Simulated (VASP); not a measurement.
# NbCd3 (P1) in VASP: notebook

NbCd3 is run at these levels: PBE; tasks: single point.

Program: VASP 6.6.1. These are calculated values, not measurements. Logs are shortened: lines on timing, memory, paths and dates and some standing lists are left out, and cuts for length are marked.

### 1 The cell of the first run

The typed cell holds 4 atoms: a = 4.128 Å, b = 4.218 Å, c = 4.203 Å, α = 87.75°, β = 89.57°, γ = 89.18°.

### 2 Single point, PBE

Contents of INCAR:

```
SYSTEM = NbCd3
PREC = Accurate ; ENCUT = 520
EDIFF = 1E-6 ; ISMEAR = 0
SIGMA = 0.1 ; LREAL = .FALSE.
LASPH = .TRUE. ; NELM = 100
ALGO = Normal ; ISIF = 2
LWAVE = .FALSE. ; LCHARG = .FALSE.
GGA = PE ; NBANDS = 32
```

Contents of KPOINTS:

```
regular mesh
0
G
  6 6 6
  0 0 0
```

Contents of POSCAR:

```
NbCd3
1.0
    4.1275770494      0.0297781177      0.0151699194
    0.0297781177      4.2166488315      0.0825767667
    0.0151699194      0.0825767667      4.2025931895
Nb Cd
1 3
Direct
   -0.0138188106      0.0402971497     -0.0160814235
    0.0222238346      0.5395228676      0.5031391358
    0.4628342000      0.0106915914      0.4784267595
    0.5358721514      0.5373569944     -0.0529967826
```

Potentials or basis: VASP PAW PBE potentials, release 64 (Nb_sv, Cd).

Started as:

```bash
> cat potpaw_PBE.64/Nb_sv/POTCAR potpaw_PBE.64/Cd/POTCAR > POTCAR
> mpirun -np 1 vasp_std > vasp.out
```

OUTCAR:

```text
SYSTEM = NbCd3
   PREC = Accurate
   ENCUT = 520
   EDIFF = 1E-6
   ISMEAR = 0
   LREAL = .FALSE.
   LASPH = .TRUE.
   NELM = 100
   ISIF = 2
   GGA = PE

 ion  position               nearest neighbor table
   1  0.986  0.040  0.984-   4 2.78   4 2.85   2 2.87   3 2.87   3 2.89   2 2.98   2 2.98   3 2.99
                             3 3.05   4 3.09   2 3.10   4 3.11
   2  0.022  0.540  0.503-   3 2.71   4 2.73   4 2.83   3 2.86   1 2.87   1 2.98   1 2.98   3 3.02
                             4 3.09   1 3.10   4 3.14   3 3.24
   3  0.463  0.011  0.478-   2 2.71   4 2.76   2 2.86   1 2.87   1 2.89   1 2.99   2 3.02   4 3.05
                             1 3.05   4 3.06   4 3.10   2 3.24
   4  0.536  0.537  0.947-   2 2.73   3 2.76   1 2.78   2 2.83   1 2.85   3 3.05   3 3.06   1 3.09
                             2 3.09   3 3.10   1 3.11   2 3.14

  LATTYP: Found a triclinic cell.
 ALAT       =     4.2034317605
 B/A-ratio  =     1.3885199090
 C/A-ratio  =     1.7340498623
 COS(alpha) =     0.0000448158
 COS(beta)  =     0.5951861073
 COS(gamma) =     0.6918348155

  Lattice vectors:

 A1 = (  -0.0151699194,  -0.0825767667,  -4.2025931895)
 A2 = (   0.0146081983,   4.1340720648,  -4.1200164228)
 A3 = (   4.0826290123,  -4.2694474805,  -4.2700000368)

Analysis of symmetry for initial positions (statically):
=====================================================================
 Subroutine PRICEL returns:
 Original cell was already a primitive cell.

 Routine SETGRP: Setting up the symmetry group for a
 triclinic supercell.

 Subroutine GETGRP returns: Found  1 space group operations
 (whereof  1 operations were pure point group operations)
 out of a pool of  2 trial point group operations.

The static configuration has the point symmetry C_1 .

Analysis of symmetry for dynamics (positions and initial velocities):
=====================================================================
 Subroutine PRICEL returns:
 Original cell was already a primitive cell.

 Routine SETGRP: Setting up the symmetry group for a
 triclinic supercell.

 Subroutine GETGRP returns: Found  1 space group operations
 (whereof  1 operations were pure point group operations)
 out of a pool of  2 trial point group operations.

The dynamic configuration has the point symmetry C_1 .

 Subroutine INISYM returns: Found  1 space group operations
 (whereof  1 operations are pure point group operations),
 and found     1 'primitive' translations

----------------------------------------------------------------------------------------

                                     Primitive cell

  volume of cell :      73.1114

  direct lattice vectors                    reciprocal lattice vectors
     4.127577049  0.029778118  0.015169919     0.242288202 -0.001694572 -0.000841281
     0.029778118  4.216648831  0.082576767    -0.001694572  0.237258297 -0.004655772
     0.015169919  0.082576767  4.202593189    -0.000841281 -0.004655772  0.238042841

  length of vectors
     4.127712340  4.217562451  4.203431761     0.242295589  0.237310023  0.238089853

  position of ions in fractional coordinates (direct lattice)
     0.986181189  0.040297150  0.983918577
     0.022223835  0.539522868  0.503139136
     0.462834200  0.010691591  0.478426760
     0.535872151  0.537356994  0.947003217

  ion indices of the primitive-cell ions
   primitive index   ion index
                 1           1
                 2           2
                 3           3
                 4           4

----------------------------------------------------------------------------------------

 KPOINTS: regular mesh

Automatic generation of k-mesh.
 Grid dimensions read from file:
 generate k-points for:    6    6    6

 Generating k-lattice:

  Cartesian coordinates                     Fractional coordinates (reciprocal lattice)
     0.040381367 -0.000282429 -0.000140213     0.166666667  0.000000000 -0.000000000
    -0.000282429  0.039543049 -0.000775962     0.000000000  0.166666667 -0.000000000
    -0.000140213 -0.000775962  0.039673807    -0.000000000 -0.000000000  0.166666667

  Length of vectors
     0.040382598  0.039551671  0.039681642

  Shift w.r.t. Gamma in fractional coordinates (k-lattice)
     0.000000000  0.000000000  0.000000000

 Subroutine IBZKPT returns following result:
 ===========================================

 Found    112 irreducible k-points:

 Following reciprocal coordinates:
            Coordinates               Weight
  0.000000  0.000000  0.000000      1.000000
  0.166667 -0.000000 -0.000000      2.000000
  0.333333 -0.000000 -0.000000      2.000000
  0.500000 -0.000000 -0.000000      1.000000
 -0.000000  0.166667 -0.000000      2.000000
  0.166667  0.166667 -0.000000      2.000000
[... 16 lines left out ...]
  0.333333  0.000000  0.166667      2.000000
  0.500000 -0.000000  0.166667      2.000000
 [... further k-points ...]
   k-points           NKPTS =    112   k-points in BZ     NKDIM =    112   number of bands    NBANDS=     32
   number of dos      NEDOS =    301   number of ions     NIONS =      4
   total plane-waves  NPLWV =  32768
   dimension x,y,z NGX =    32 NGY =   32 NGZ =   32
   dimension x,y,z NGXF=    64 NGYF=   64 NGZF=   64
   ions per type =               1   3
   NGX,Y,Z   is equivalent  to a cutoff of  12.89, 12.61, 12.66 a.u.
   NGXF,Y,Z  is equivalent  to a cutoff of  25.78, 25.23, 25.31 a.u.
 SYSTEM =  NbCd3
   PREC   = accura    normal or accurate (medium, high low for compatibility)
   ISTART =      0    job   : 0-new  1-cont  2-samecut
   ICHARG =      2    charge: 1-file 2-atom 10-const
   ISPIN  =      1    spin polarized calculation?
   LNONCOLLINEAR =      F non collinear calculations
   LSORBIT =      F    spin-orbit coupling
   LASPH  =      T    aspherical Exc in radial PAW
   ENCUT  =  520.0 eV  38.22 Ry    6.18 a.u.   7.67  7.84  7.82*2*pi/ulx,y,z
   NELM   =    100;   NELMIN=  2; NELMDL= -5     # of ELM steps
   EDIFF  = 0.1E-05   stopping-criterion for ELM
   LREAL  =      F    real-space projection
   EDIFFG = 0.1E-04   stopping-criterion for IOM
   NSW    =      0    number of steps for IOM
   IBRION =     -1    ionic relax: 0-MD 1-quasi-New 2-CG
   NFREE  =      0    steps in history (QN), initial steepest desc. (CG)
   ISIF   =      2    stress and relaxation
   ISYM   =      2    0-nonsym 1-usesym 2-fastsym
   POTIM  = 0.5000    time-step for ionic-motion
   TEBEG  =    0.0;   TEEND  =   0.0 temperature during run
   PSTRESS=    0.0 pullay stress
   NELECT =      49.0000    total number of electrons
   NUPDOWN=      -1.0000    fix difference up-down
   EMIN   =  10.00;   EMAX   =-10.00  energy-range for DOS
   EFERMI =   0.00;   METHOD = LEGACY
   ISMEAR =     0;   SIGMA  =   0.10  broadening in eV -4-tet -1-fermi 0-gaus
   EFERMI_NEDOS =   21; number of points for ismear=-14 and -15
   IALGO  =     38    algorithm
   IMIX   =      4    mixing-type and parameters
     AMIX     =   0.40;   BMIX     =  1.00
     AMIX_MAG =   1.60;   BMIX_MAG =  1.00
  volume/ion in A,a.u.               =      18.28       123.35
  Fermi-wavevector in a.u.,A,eV,Ry     =   1.432666  2.707347 27.926406  2.052533
  Thomas-Fermi vector in A             =   2.552269
   LORBIT       =      0    0 simple, 1 ext, 2 COOP (PROOUT), +10 PAW based schemes
   GGA     = PE    functional components
   LHFCALC =     F    Hartree Fock is set to
   AEXX    =    0.0000 exact exchange contribution
   IVDW    =     0    specifies the selected vdW correction
   LEPSILON=     F    determine dielectric tensor
   LRPA    =     F    only Hartree local field effects (RPA)
 non-spin polarized calculation
 Gauss-broadening in eV      SIGMA  =   0.10
  energy-cutoff  :      520.00
  volume of cell :       73.11
 maximum number of plane-waves:      1996
   NGX = 15   NGY = 15   NGZ = 15

 number of electron      48.9999992 magnetization

 Free energy of the ion-electron system (eV)
  ---------------------------------------------------
  ext. energy  EPLUGINS =         0.00000000
  ---------------------------------------------------
  free energy    TOTEN  =       -11.20778836 eV

  energy without entropy =      -11.19616355  energy(sigma->0) =      -11.20197596

 E-fermi :   5.5349     XC(G=0): -12.0729

 val. band max:        5.5287734233   @ k =   0.3333   0.3333   0.0000
 cond. band min:       5.5477386153   @ k =  -0.0000   0.5000   0.3333
 fundamental gap:      0.0189651921
 Fermi energy:         5.5349348257

 k-point     1 :       0.0000    0.0000    0.0000
  band No.  band energies     occupation
      1     -49.3333      2.00000
      2     -25.4358      2.00000
      3     -25.4078      2.00000
      4     -25.4049      2.00000
      5      -4.4573      2.00000
      6      -4.2561      2.00000
[... 24 lines left out ...]
     31      11.6231      0.00000
     32      12.9362      0.00000

 k-point     2 :       0.1667   -0.0000   -0.0000
  band No.  band energies     occupation
      1     -49.3330      2.00000
      2     -25.4363      2.00000
      3     -25.4123      2.00000
      4     -25.4079      2.00000
      5      -4.3596      2.00000
      6      -4.1801      2.00000
[... 24 lines left out ...]
     31      12.9822      0.00000
     32      13.2614      0.00000

 k-point     3 :       0.3333   -0.0000   -0.0000
  band No.  band energies     occupation
      1     -49.3325      2.00000
      2     -25.4378      2.00000
      3     -25.4261      2.00000
      4     -25.4085      2.00000
      5      -4.1164      2.00000
      6      -4.0406      2.00000
[... 24 lines left out ...]
     31      12.3888      0.00000
     32      12.5885      0.00000

 k-point     4 :       0.5000   -0.0000   -0.0000
  band No.  band energies     occupation
      1     -49.3323      2.00000
      2     -25.4399      2.00000
      3     -25.4316      2.00000
      4     -25.4088      2.00000
      5      -4.0050      2.00000
      6      -3.8671      2.00000
[... 654 lines left out ...]
     31      12.2843      0.00000
     32      13.2934      0.00000

 k-point    23 :       0.3333    0.0000    0.1667
  band No.  band energies     occupation
      1     -49.3324      2.00000
      2     -25.4396      2.00000
      3     -25.4251      2.00000
      4     -25.4122      2.00000
      5      -4.0892      2.00000
      6      -3.9965      2.00000
[... 24 lines left out ...]
     31      12.5760      0.00000
     32      12.8072      0.00000

 k-point    24 :       0.5000   -0.0000    0.1667
  band No.  band energies     occupation
      1     -49.3321      2.00000
      2     -25.4405      2.00000
      3     -25.4314      2.00000
      4     -25.4122      2.00000
      5      -3.9613      2.00000
      6      -3.8277      2.00000
[... 24 lines left out ...]
     31      11.2614      0.00000
     32      13.2342      0.00000

 [... further k-points ...]
[... 5 lines left out ...]
  --------------------------------------------------------------------------------------
  -------------------------------------------------------------------------------------
  Total        6.8778591      6.4534707      5.5538694     -0.2814132     -1.8148182     -0.3805965
  in kB      150.7226371    141.4225140    121.7084897     -6.1669394    -39.7702508     -8.3404596
  external PRESSURE =     137.9512136 kB  Pullay stress =       0.0000000 kB

 VOLUME and BASIS-vectors are now :
 -----------------------------------------------------------------------------
  energy-cutoff  :      520.00
  volume of cell :       73.11
      direct lattice vectors                 reciprocal lattice vectors
     4.127577049  0.029778118  0.015169919     0.242288202 -0.001694572 -0.000841281
     0.029778118  4.216648831  0.082576767    -0.001694572  0.237258297 -0.004655772
     0.015169919  0.082576767  4.202593189    -0.000841281 -0.004655772  0.238042841

 POSITION                                       TOTAL-FORCE (eV/Angst)
 -----------------------------------------------------------------------------------
      4.08666      0.28053      4.15330         0.583586     -0.312477      0.243220
      0.11543      2.31719      2.15938        -0.592586     -0.396987     -1.143531
      1.91796      0.09837      2.01854         1.009487      0.979857     -0.472616
      2.24222      2.36000      4.03237        -1.000487     -0.270394      1.372928
 -----------------------------------------------------------------------------------
    total drift:                                0.000057     -0.000075     -0.000422

  FREE ENERGIE OF THE ION-ELECTRON SYSTEM (eV)
  ---------------------------------------------------
  free  energy   TOTEN  =       -11.2077883602 eV

  energy  without entropy=      -11.1961635516  energy(sigma->0) =      -11.20197596
```

It took 82 s on 1 thread of Intel Xeon Platinum 8488C (Sapphire Rapids), shared host; peak memory 0.33 GiB.

Results:

```
Free energy   : -11.2078 eV
Pressure      : 13.8 GPa
Largest force : 1.720 eV/Å
```

Forces in eV/Å, atoms in the order of the input:
```
Nb   0.584 -0.312  0.243
Cd  -0.593 -0.397 -1.144
Cd   1.009  0.980 -0.473
Cd  -1.000 -0.270  1.373
```

Levels at points of the mesh, in eV from the Fermi level:
| k point | band 20 | band 21 | band 22 | band 23 | band 24 | band 25 | band 26 | band 27 | band 28 | band 29 |
| --- | --- | --- | --- | --- | --- | --- | --- | --- | --- | --- |
| (0.00, 0.00, 0.00) | -7.65 | -1.18 | -0.93 | 0.03 | 0.21 | 0.57 | 1.20 | 1.24 | 1.29 | 5.50 |
| (0.50, 0.00, 0.00) | -6.25 | -6.01 | -1.07 | -0.97 | -0.90 | 1.12 | 1.24 | 3.29 | 4.20 | 4.27 |
| (0.00, 0.50, 0.00) | -6.45 | -6.00 | -0.98 | -0.90 | -0.81 | 0.96 | 1.22 | 3.28 | 4.24 | 4.43 |
| (0.50, 0.50, 0.00) | -5.38 | -3.46 | -3.30 | -2.95 | -0.44 | -0.37 | 1.17 | 1.88 | 2.12 | 5.55 |
| (0.00, 0.00, 0.50) | -6.49 | -5.91 | -1.03 | -0.93 | -0.85 | 1.01 | 1.15 | 3.30 | 4.28 | 4.56 |
| (0.50, 0.00, 0.50) | -5.37 | -3.56 | -3.11 | -2.98 | -0.44 | -0.39 | 1.22 | 1.98 | 2.17 | 5.47 |
| (0.00, 0.50, 0.50) | -5.48 | -3.64 | -3.13 | -3.07 | -0.37 | -0.22 | 1.09 | 1.74 | 2.27 | 5.69 |
| (0.50, 0.50, 0.50) | -2.91 | -2.56 | -2.46 | -2.26 | -1.31 | -1.11 | -1.03 | 1.52 | 1.55 | 3.72 |

Caveat: forces of over 1 eV/Å act on the atoms, so gaps and moduli don't describe the material at rest.

[end of part 1 of 2]
